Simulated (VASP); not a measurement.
Set up this calculation in VASP 6.6.1, as the native input.

* Task: single point
* Functional: LDA
* Potentials or basis: VASP PAW LDA potentials, release 64 (Cu)
* Cutoff: 520 eV
* k mesh: 24 × 24 × 24
* Occupations: gaussian, width 0.15 eV
* Spin: no spin polarisation
* Dipole correction: no
* Further INCAR settings: ALGO = Normal; EDIFF = 1e-06; NBANDS = 12

The structure of Cu lies in POSCAR:

```
Cu
1.0
   -1.3567247823      1.3567247823      1.3953914386
    1.3567247823     -1.3567247823      1.3953914386
    1.3567247823      1.3567247823     -1.3953914386
Cu
1
Direct
    0.0000000000      0.0000000000      0.0000000000
```

One way to write it, as run:

INCAR

```
SYSTEM = Cu
ALGO     = Normal         ! electronic algorithm
EDIFF    = 1E-6           ! SCF threshold, eV
ENCUT    = 520            ! plane-wave cutoff, eV
ISIF     = 2              ! what is computed and relaxed
ISMEAR   = 0              ! smearing method
LASPH    = .True.         ! aspherical terms in the spheres
LCHARG   = .False.        ! write CHGCAR
LREAL    = .False.        ! projectors in reciprocal space
LWAVE    = .False.        ! write WAVECAR
NBANDS   = 12             ! bands
NELM     = 60             ! most SCF steps
PREC     = Accurate       ! precision mode
SIGMA    = 0.15           ! smearing width, eV
```

KPOINTS

```
k-points
0
Gamma
  24 24 24
  0 0 0
```

Potentials or basis: VASP PAW LDA potentials, release 64 (Cu).

Command:

```bash
$ cat potpaw_LDA.64/Cu/POTCAR > POTCAR
$ mpirun -np 1 vasp_std > vasp.out
```

It gave:

```yaml
Pressure: 14.3 GPa
Band_gap_on_the_k_mesh: zero (an odd number of electrons rules out a gap without spin polarisation)
```

Caveat: the cell stands under pressure.

It took 76 s on 1 thread of AMD EPYC 7R13 Processor (Zen 3) (shared host), peak memory 0.19 GiB.
